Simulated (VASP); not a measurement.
Here is a VASP 6.6.1 calculation.

The input INCAR:

```
SYSTEM = Hf
PREC     = Accurate       ! precision mode
ENCUT    = 500            ! plane-wave cutoff, eV
EDIFF    = 1E-6           ! SCF threshold, eV
ISMEAR   = 0              ! smearing method
SIGMA    = 0.05           ! smearing width, eV
LREAL    = .False.        ! projectors in reciprocal space
LASPH    = .True.         ! aspherical terms in the spheres
NELM     = 120            ! most SCF steps
ALGO     = Normal         ! electronic algorithm
ISIF     = 2              ! what is computed and relaxed
LWAVE    = .False.        ! write WAVECAR
LCHARG   = .False.        ! write CHGCAR
GGA      = PS             ! functional
NBANDS   = 11             ! bands
GGA_COMPAT= .False.
```

KPOINTS

```
Automatic mesh
0
Gamma
  10 10 10
  0 0 0
```

Contents of POSCAR:

```
Hf
1.0
    1.7456243202      1.7456243202      1.7456243202
   -1.7456243202      1.7456243202      1.7456243202
   -1.7456243202     -1.7456243202      1.7456243202
Hf
1
Direct
    0.0000000000      0.0000000000      0.0000000000
```

Potentials or basis: VASP PAW PBE potentials, release 64 (Hf_pv).

Run with:

```console
$ cat potpaw_PBE.64/Hf_pv/POTCAR > POTCAR
$ mpirun -np 1 vasp_std > vasp.out
```

Task: Estimate the pressure.

Result: -0.2 GPa.

Task: What does it give for the band gap on the k mesh?

Result: Zero (bands 5 and 6 overlap by 2.35 eV).

Caveat: the PAW data sets were made with another functional, which shifts forces and pressure a little; spin-orbit coupling is left out, which moves the levels of the heavy elements.

The PBEsol single point behind this took 6.4 s on one MPI rank of Intel Xeon 8481C. The host was shared with other jobs, which can slow a run.
